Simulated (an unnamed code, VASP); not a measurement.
One calculation of PtS2, two programs

File INCAR:

```
PREC = Accurate
ENCUT = 400
EDIFF = 1E-6
ISMEAR = 0
SIGMA = 0.04
LREAL = False
LASPH = True
NELM = 120
ALGO = Normal
ISIF = 2
LWAVE = False
LCHARG = False
LDIPOL = True
IDIPOL = 3
DIPOL = 0.5 0.5 0.631
GGA = PS
IVDW = 13
NBANDS = 18
GGA_COMPAT = False
NELMDL = -8
```

Contents of KPOINTS:

```
regular mesh
0
Gamma
  12 12 1
```

The input POSCAR:

```
PtS2
1.0
    3.4897871160      0.0000000000      0.0000000000
   -1.7448935580      3.0222442963      0.0000000000
    0.0000000000      0.0000000000     24.2800000000
S Pt
2 1
Direct
    0.3333333333      0.6666666667      0.5800588719
    0.6666666667      0.3333333333      0.6823065453
    0.0000000000      0.0000000000      0.6308071595
```

Input for the unnamed code:

```yaml
crystal:
  lattice:
    - [3.489787116, 0.0, 0.0]
    - [-1.744893558, 3.0222442963, 0.0]
    - [0.0, 0.0, 24.28]
  atoms:
    - { symbol: S, position: [0.3333333333, 0.6666666667, 0.5800588719] }
    - { symbol: Pt, position: [0.0, 0.0, 0.6308071595] }
    - { symbol: S, position: [0.6666666667, 0.3333333333, 0.6823065453] }
basis:
  ecutwfc: 420
kpoints:
  mp_grid: { grid: [12, 12, 1] }
hamiltonian:
  xc: pbesol
  dispersion: d4
  pseudopotentials: { kind: paw, paw: { folder: soft_1 } }
scf:
  occupations: { method: gaussian, width: 0.04 }
  n_extra_bands: 7
  max_iter: 160
output:
  forces: true
  eigenvalues: true
  write_density: true
  write_potential: true
  elf: true
  volumetric_format: npy
efield:
  axis: 3
  dipole_correction: true
```

Alike in both runs: task single point; functional PBEsol; dispersion D4; k mesh 12 × 12 × 1; occupations gaussian, width 0.04 eV; no spin polarisation.

|  | VASP | unnamed code |
| --- | --- | --- |
| version | VASP 6.6.1 | unnamed code |
| potentials or method | VASP PAW PBE potentials, release 64 (S, Pt), cutoff 400 eV | scalar-relativistic, plane waves, PAW |
| valence electrons in the cell | 22 | 30 |

The unnamed code gave:

| Property | Result |
| --- | --- |
| gap on the k mesh at the Fermi level (eV) | 1.84 |
| least direct gap on the mesh (eV) | 2.01 |
| rms of the force components (eV/Å) | 0.071 |

Which values does VASP return?

gap on the k mesh at the Fermi level (eV): 1.85; least direct gap on the mesh (eV): 2.02; rms of the force components (eV/Å): 0.071.

VASP's potentials were made for PBE, not for PBEsol, and the unnamed code warns of the same on its side. VASP's potentials hold 22 valence electrons a cell and the unnamed code's 30, so a difference there can come from the potentials and not from the codes.

Spin-orbit coupling is off throughout.

How long it took:

- unnamed code: 7.5 s of wall time on 2 threads of an Arm Neoverse V2, started by `dft run input.yaml --threads 2 --pin off --max-ram 5120MiB --backend cpu --events-out ev --progress --plain --runs-dir out`.

Each time is that of a single run on a shared host, so it is rough. A run may also have computed things that aren't shown. The unnamed code was a development build.
